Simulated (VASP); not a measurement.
Here is a VASP 6.6.1 calculation.

File INCAR:

```
SYSTEM = Sc
ALGO = Normal
EDIFF = 1E-6
ENCUT = 520
GGA = PE
GGA_COMPAT = .False.
ISIF = 2
ISMEAR = -1
LASPH = .True.
LCHARG = .False.
LMAXMIX = 4
LORBIT = 11
LORBMOM = .True.
LREAL = .False.
LSORBIT = .True.
LWAVE = .False.
MAGMOM = 0 0 0
NBANDS = 22
NELM = 150
PREC = Accurate
SIGMA = 0.03
```

KPOINTS

```
k-points
0
Gamma
  13 13 13
  0 0 0
```

POSCAR

```
Sc
1.0
    0.0000000000      2.3097180993      2.3097180993
    2.3097180993      0.0000000000      2.3097180993
    2.3097180993      2.3097180993      0.0000000000
Sc
1
Direct
    0.0000000000      0.0000000000      0.0000000000
```

Potentials or basis: VASP PAW PBE potentials, release 64 (Sc_sv).

Launch:

```console
$ cat potpaw_PBE.64/Sc_sv/POTCAR > POTCAR
$ mpirun -np 1 vasp_ncl > vasp.out
```

Problem. What does it give for the pressure?

Solution. 0.0 GPa.

Problem. Predict the net moment.

Solution. 0.00 μB per cell.

Moments on the atoms (μB; x, y, z):
```
Sc  0.00 0.00 0.00
```

The PBE single point with spin-orbit coupling behind this took 27 s of wall time on one MPI rank of Intel Xeon 6975P-C (Granite Rapids). The host was shared with other jobs.
